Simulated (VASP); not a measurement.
# Ge32H (a cell with a defect) in VASP: a series of runs, part 2 of 2

VASP 6.6.1. Earlier steps stand in the parts before.

**3. Single point, PBE**

Input file INCAR:

```
  ALGO = Normal
  EDIFF = 1E-6
  ENCUT = 410
  GGA = PE
  GGA_COMPAT = False
  ISIF = 2
  ISMEAR = -1
  LASPH = True
  LCHARG = True
  LELF = True
  LREAL = Auto
  LVHAR = True
  LWAVE = False
  NBANDS = 246
  NELECT = 448.0
  NELM = 120
  PREC = Accurate
  SIGMA = 0.01
```

Input file KPOINTS:

```
Automatic mesh
0
Gamma
  1 1 1
  0.25 0.25 0.25
```

Input file POSCAR:

```
Ge32H
1.0
   -5.6721686400      5.6721686400      5.6721686400
    5.6721686400     -5.6721686400      5.6721686400
    5.6721686400      5.6721686400     -5.6721686400
Ge H
32 1
Direct
   -0.0303589477     -0.0302270492     -0.0305468937
   -0.0028488464      0.2497939160      0.7467677211
    0.0051904318      0.5015822179      0.5011881868
   -0.0029331907      0.7470717016      0.2493267192
    0.2496933971     -0.0027351181      0.7468060677
    0.2435529762      0.2436399581      0.5058108318
    0.2435531400      0.5064244417      0.2432512039
    0.2495510900      0.7470945384     -0.0032446024
    0.5014713534      0.0052376982      0.5011577445
    0.5063957135      0.2436619040      0.2432856092
    0.5014558166      0.5015590568      0.0047172563
    0.4961714114      0.7432970652      0.7429291210
    0.7469543386     -0.0028662909      0.2492946473
    0.7469730969      0.2496487995     -0.0032576136
    0.7432262249      0.4962991590      0.7429387186
    0.7433564418      0.7434598414      0.4958599346
    0.0004923701      0.0006086124      0.7444946560
   -0.0053177366      0.2483067195      0.4970635927
   -0.0053034129      0.4974159625      0.2479330147
    0.0003509645      0.7447246476      0.0001240250
    0.2482327312     -0.0052084123      0.4970931874
    0.3287897857      0.3288515100      0.3282980307
    0.2483136519      0.4975487507     -0.0055024286
    0.2520712215      0.7507855093      0.7503916730
    0.4973263271     -0.0052147000      0.2479264860
    0.4974354750      0.2484292712     -0.0054412414
    0.4968822005      0.4969676224      0.7538640470
    0.4970251558      0.7544347449      0.4967191372
    0.7445800478      0.0004333204      0.0000882838
    0.7506632325      0.2521624330      0.7503567864
    0.7543971438      0.4971534550      0.4967405891
    0.7506348790      0.7507259390      0.2516927063
    0.4909854982      0.4909949616      0.4906014347
```

Potentials or basis: VASP PAW PBE potentials, release 64 (Ge_d, H).

On the command line:

```sh
$ cat potpaw_PBE.64/Ge_d/POTCAR potpaw_PBE.64/H/POTCAR > POTCAR
$ mpirun -np 1 vasp_std > vasp.out
```

OUTCAR:

```text
EDIFF = 1E-6
   ENCUT = 410
   GGA = PE
   ISIF = 2
   ISMEAR = -1
   LASPH = True
   LREAL = Auto
   NELECT = 448.0
   NELM = 120
   PREC = Accurate

 ion  position               nearest neighbor table
   1  0.970  0.970  0.969-  29 2.43  20 2.43  17 2.43
   2  0.997  0.250  0.747-  18 2.44  30 2.44  23 2.45  17 2.45
   3  0.005  0.502  0.501-  31 2.44  24 2.44  19 2.44  18 2.44
   4  0.997  0.747  0.249-  19 2.44  32 2.44  21 2.45  20 2.45
   5  0.250  0.997  0.747-  21 2.44  24 2.44  26 2.45  17 2.45
   6  0.244  0.244  0.506-  22 2.43  21 2.43  18 2.43  27 2.47
   7  0.244  0.506  0.243-  23 2.43  19 2.43  22 2.43  28 2.47
[... 23 lines left out ...]
  31  0.754  0.497  0.497-   3 2.44  15 2.46  16 2.46  10 2.47
  32  0.751  0.751  0.252-  11 2.44  13 2.44   4 2.44  16 2.45
  33  0.491  0.491  0.491-  22 1.59

  LATTYP: Found a body centered cubic cell.
 ALAT       =    11.3443372800

  Lattice vectors:

 A1 = (  -5.6721686400,   5.6721686400,   5.6721686400)
 A2 = (   5.6721686400,  -5.6721686400,   5.6721686400)
 A3 = (   5.6721686400,   5.6721686400,  -5.6721686400)

Analysis of symmetry for initial positions (statically):
[... 216 lines left out ...]
 Fermi energy:         4.4859129687

 k-point     1 :       0.2500    0.2500    0.2500
  band No.  band energies     occupation
      1     -20.3420      2.00000
      2     -20.2879      2.00000
      3     -20.2878      2.00000
      4     -20.1921      2.00000
      5     -20.1921      2.00000
      6     -19.9596      2.00000
[... 228 lines left out ...]
    235       6.3789      0.00000
    236       6.4090      0.00000
 [bands above 236 left out]

------------------------ aborting loop because EDIFF is reached ----------------------------------------

  FORCE on cell =-STRESS in cart. coord.  units (eV):
  Direction    XX          YY          ZZ          XY          YZ          ZX
  --------------------------------------------------------------------------------------
  -------------------------------------------------------------------------------------
  Total        7.6139314      7.6145648      7.6185248     -2.0962190     -2.1249155     -2.1267349
  in kB       16.7113735     16.7127637     16.7214553     -4.6008687     -4.6638529     -4.6678463
  external PRESSURE =      16.7151975 kB  Pullay stress =       0.0000000 kB

 VOLUME and BASIS-vectors are now :
 -----------------------------------------------------------------------------
  energy-cutoff  :      410.00
  volume of cell :      729.97
      direct lattice vectors                 reciprocal lattice vectors
    -5.672168640  5.672168640  5.672168640     0.000000000  0.088149706  0.088149706
     5.672168640 -5.672168640  5.672168640     0.088149706  0.000000000  0.088149706
     5.672168640  5.672168640 -5.672168640     0.088149706  0.088149706  0.000000000

 POSITION                                       TOTAL-FORCE (eV/Angst)
 -----------------------------------------------------------------------------------
      5.49965      5.49815      5.50178        -0.006310     -0.004159     -0.001461
     -0.00334      8.47493      2.83709        -0.003189     -0.000830     -0.005683
      5.65844      0.02721      0.03168        -0.007197      0.001443     -0.002011
     -0.00379      2.83224      8.47882        -0.003851     -0.001766     -0.001140
      8.47636     -0.00434      2.83695        -0.000955     -0.004056     -0.004638
      2.86954      2.86855     -0.10560        -0.011373     -0.011823     -0.012361
[... 25 lines left out ...]
      1.42816      1.42713      7.08833        -0.002810     -0.002704      0.009016
      2.78283      2.78272      2.78718        -0.012438     -0.014139     -0.012687
 -----------------------------------------------------------------------------------
    total drift:                                0.002962      0.003508     -0.000358

  FREE ENERGIE OF THE ION-ELECTRON SYSTEM (eV)
  ---------------------------------------------------
  free  energy   TOTEN  =      -147.1658133916 eV

  energy  without entropy=     -147.1658133916  energy(sigma->0) =     -147.16581339
```

OSZICAR:

```text
N       E                     dE             d eps       ncg     rms          rms(c)
DAV:   1     0.743199167214E+04    0.74320E+04   -0.15948E+05   508   0.450E+03
DAV:   2     0.159393908023E+04   -0.58381E+04   -0.57282E+04   492   0.106E+03
DAV:   3     0.103033144018E+03   -0.14909E+04   -0.14375E+04   516   0.298E+02
DAV:   4    -0.133754169093E+03   -0.23679E+03   -0.22604E+03   560   0.116E+02
DAV:   5    -0.148430313751E+03   -0.14676E+02   -0.14443E+02   528   0.298E+01    0.142E+01
DAV:   6    -0.147562428297E+03    0.86789E+00   -0.54246E+00   792   0.141E+01    0.785E+00
DAV:   7    -0.147096861768E+03    0.46557E+00   -0.22840E+00   528   0.720E+00    0.132E+00
DAV:   8    -0.147146297058E+03   -0.49435E-01   -0.66090E-01   512   0.785E+00    0.726E-01
DAV:   9    -0.147155893151E+03   -0.95961E-02   -0.89492E-02   632   0.426E+00    0.415E-01
DAV:  10    -0.147162859091E+03   -0.69659E-02   -0.36513E-02   600   0.170E+00    0.176E-01
DAV:  11    -0.147165141251E+03   -0.22822E-02   -0.10646E-02   504   0.145E+00    0.597E-02
DAV:  12    -0.147165597173E+03   -0.45592E-03   -0.29658E-03   592   0.520E-01    0.313E-02
DAV:  13    -0.147165752925E+03   -0.15575E-03   -0.13059E-03   536   0.317E-01    0.185E-02
DAV:  14    -0.147165788419E+03   -0.35494E-04   -0.29245E-04   520   0.213E-01    0.784E-03
DAV:  15    -0.147165808462E+03   -0.20043E-04   -0.16654E-04   520   0.900E-02    0.571E-03
DAV:  16    -0.147165811050E+03   -0.25882E-05   -0.27669E-05   528   0.739E-02    0.194E-03
DAV:  17    -0.147165813149E+03   -0.20990E-05   -0.18472E-05   472   0.236E-02    0.178E-03
DAV:  18    -0.147165813392E+03   -0.24278E-06   -0.33519E-06   392   0.229E-02
   1 F= -.14716581E+03 E0= -.14716581E+03  d E =-.233685E-14
```

It took 10 min on 1 thread of Oxide Virtual Turin-like, shared host; peak memory 0.68 GiB.

What came out:

```yaml
Free_energy: -147.1658 eV
Largest_force: 0.023 eV/Å
```

Forces on the atoms (eV/Å):
```
Ge  -0.006 -0.004 -0.001
Ge  -0.003 -0.001 -0.006
Ge  -0.007  0.001 -0.002
Ge  -0.004 -0.002 -0.001
Ge  -0.001 -0.004 -0.005
Ge  -0.011 -0.012 -0.012
Ge  -0.008  0.002 -0.009
Ge   0.000 -0.002 -0.003
Ge   0.003 -0.007 -0.002
Ge   0.003 -0.007 -0.011
Ge   0.004  0.004 -0.011
Ge  -0.002 -0.004 -0.003
Ge  -0.002 -0.003  0.000
Ge  -0.001 -0.001 -0.003
Ge  -0.004 -0.001 -0.003
Ge   0.000  0.001 -0.011
Ge   0.002  0.003  0.011
Ge   0.002  0.006  0.005
Ge   0.005 -0.003  0.004
Ge   0.003  0.013  0.005
Ge   0.006  0.003  0.004
Ge   0.013  0.012  0.007
Ge   0.001 -0.004  0.007
Ge   0.006 -0.002  0.001
Ge  -0.003  0.005  0.004
Ge  -0.009 -0.001  0.010
Ge   0.007  0.007  0.009
Ge   0.003  0.005  0.008
Ge   0.014  0.003  0.005
Ge  -0.001  0.008  0.000
Ge   0.005  0.002  0.008
Ge  -0.003 -0.003  0.009
H   -0.012 -0.014 -0.013
```

Caveat: the k points lie up to 0.78 Å⁻¹ apart; the cell carries a net charge on a neutralising background, which shifts energy and pressure; the cell is charged against a uniform background, so pressure and absolute levels hang on convention.

**4. Single point, PBE**

Input file INCAR:

```
SYSTEM = Ge32H
PREC = Accurate
ENCUT = 410
EDIFF = 1E-6
ISMEAR = -1
SIGMA = 0.01
LREAL = Auto
LASPH = .True.
NELM = 120
ALGO = Normal
ISIF = 2
LWAVE = .False.
LCHARG = .False.
GGA = PE
NELECT = 448.0
NBANDS = 246
GGA_COMPAT = .False.
```

KPOINTS is that of step 3.

Input file POSCAR:

```
Ge32H
1.0
   -5.6721686400      5.6721686400      5.6721686400
    5.6721686400     -5.6721686400      5.6721686400
    5.6721686400      5.6721686400     -5.6721686400
Ge H
32 1
Direct
    0.0016889347      0.0005308888      0.0003913659
   -0.0022810824      0.2498653235      0.7524886863
    0.0779139330      0.4989466405      0.4987947046
   -0.0022785921      0.7526367849      0.2497338716
    0.2469117998      0.0017395836      0.7481429382
    0.2465112053      0.2417232176      0.4989698917
    0.2465119136      0.4991061297      0.2415684937
    0.2469144450      0.7482856768      0.0016052018
    0.5002970169     -0.0023526137      0.4989525546
    0.4942316497      0.2432266443      0.2430932684
    0.5003110621      0.4990916841     -0.0024929330
    0.5038392142      0.7564835672      0.7563499818
    0.7442222402     -0.0036168880      0.2454278442
    0.7442126117      0.2455562141     -0.0037641716
    0.7500440828      0.4991127283      0.7547323312
    0.7500347108      0.7548821299      0.4989787346
   -0.0008625813      0.0016822945      0.7514939262
   -0.0070742065      0.2363600624      0.4989554545
   -0.0070885494      0.4990935218      0.2361967365
   -0.0008646829      0.7516311207      0.0015404649
    0.2510068918     -0.0046661957      0.4989606310
    0.2458461669      0.2520943159      0.2519543113
    0.2510121846      0.4990966074     -0.0048232646
    0.2555040046      0.7616124348      0.7614730572
    0.4964926913     -0.0035762400      0.2488307388
    0.4964866498      0.2489655573     -0.0037134057
    0.4928535675      0.4991125127      0.7459117730
    0.4928441444      0.7460598492      0.4989747599
    0.7547262400      0.0028302660      0.0026932515
    0.7465900247      0.2465823221      0.7490454606
    0.7190994745      0.4990323077      0.4988866545
    0.7465880837      0.7491900615      0.2464462310
    0.2401114384      0.4990259623      0.4988643594
```

On the command line:

```sh
$ cat potpaw_PBE.64/Ge_d/POTCAR potpaw_PBE.64/H/POTCAR > POTCAR
$ mpirun -np 1 vasp_std > vasp.out
```

It took 7.3 min on 1 thread of Oxide Virtual Turin-like, shared host; peak memory 0.67 GiB.

Results (log left out):

```yaml
Free_energy: -147.1659 eV
Largest_force: 0.018 eV/Å
```

Forces on the atoms (eV/Å):
```
Ge  -0.001 -0.004 -0.004
Ge   0.001  0.001  0.005
Ge  -0.007  0.012  0.012
Ge   0.001  0.004  0.001
Ge  -0.006 -0.003  0.003
Ge  -0.003  0.001  0.001
Ge  -0.002  0.001  0.001
Ge  -0.006  0.002 -0.002
Ge   0.005 -0.005  0.000
Ge  -0.001  0.002  0.002
Ge   0.005 -0.001 -0.005
Ge  -0.004  0.002  0.003
Ge  -0.004 -0.002  0.001
Ge  -0.004  0.000 -0.002
Ge  -0.004  0.004  0.003
Ge  -0.004  0.003  0.004
Ge  -0.001  0.001 -0.002
Ge   0.002  0.000  0.001
Ge   0.002  0.002  0.000
Ge  -0.001 -0.002  0.001
Ge  -0.001  0.001 -0.002
Ge   0.002 -0.005 -0.005
Ge   0.000 -0.002  0.001
Ge   0.004 -0.001 -0.001
Ge   0.003  0.002  0.001
Ge   0.003  0.001  0.002
Ge   0.006 -0.001 -0.006
Ge   0.006 -0.006 -0.001
Ge   0.001  0.001  0.000
Ge  -0.003 -0.002  0.000
Ge   0.003  0.000  0.000
Ge  -0.003  0.001 -0.002
H    0.009 -0.009 -0.009
```

Levels at points of the mesh, in eV from the Fermi level:
```csv
k point,band 220,band 221,band 222,band 223,band 224,band 225,band 226,band 227,band 228,band 229
"(0.25, 0.25, 0.25)",-0.45,-0.45,-0.44,-0.34,-0.34,0.40,1.04,1.16,1.16,1.29
```

Caveat: the k points lie up to 0.78 Å⁻¹ apart; the cell carries a net charge on a neutralising background, which shifts energy and pressure; the cell is charged against a uniform background, so pressure and absolute levels hang on convention.
